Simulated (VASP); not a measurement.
**VH: single point with r2SCAN**

Crystal: VH.

```xyz
4
Lattice="2.7356 0.0000 0.0000 -1.3678 2.3691 0.0000 0.0000 0.0000 4.9360" Properties=species:S:1:pos:R:3 pbc="T T T"
V     0.0000    0.0000    0.0000
V     0.0000    0.0000    2.4680
H     1.3678    0.7897    3.7020
H     0.0000    1.5794    1.2340
```

* Program: VASP 6.6.1
* Task: single point
* Functional: r2SCAN
* Potentials or basis: VASP PAW PBE potentials, release 64 (V_sv, H)
* Cutoff: 520 eV
* k mesh: 11 × 11 × 5
* Occupations: gaussian, width 0.05 eV
* Spin: collinear spin, ferromagnetic start
* Starting moments: [1.0, 1.0, 0.0, 0.0] μB

* Pressure: -3.3 GPa
* Band gap on the k mesh: zero (filled and empty bands overlap)
* Net moment: 0.00 μB per cell
* Valence electrons inside the program's atomic spheres: V 11.68; H 0.57

Stress tensor (GPa, compression positive):
```
-4.76  0.00  0.00
 0.00 -4.76  0.00
 0.00  0.00 -0.46
```

Levels at points of the mesh, in eV from the Fermi level:
Spin up:
```tsv
k point	band 12	band 13	band 14	band 15	band 16	band 17
(0.00, 0.00, 0.00)	-3.01	-0.49	-0.49	0.27	0.27	0.65
```
Spin down:
```tsv
k point	band 10	band 11	band 12	band 13	band 14	band 15	band 16	band 17	band 18	band 19
(0.00, 0.00, 0.00)	-6.96	-3.72	-3.01	-0.48	-0.48	0.27	0.27	0.66	0.66	2.85
```

Wall time 5.8 min on 1 thread of Oxide Virtual Turin-like Processor, with other jobs on the host, peak memory 0.17 GiB.

Caveat: the cell stands under tension; the moments typed at the start vanished in this run; the PAW data sets were made with another functional, which shifts forces and pressure a little.
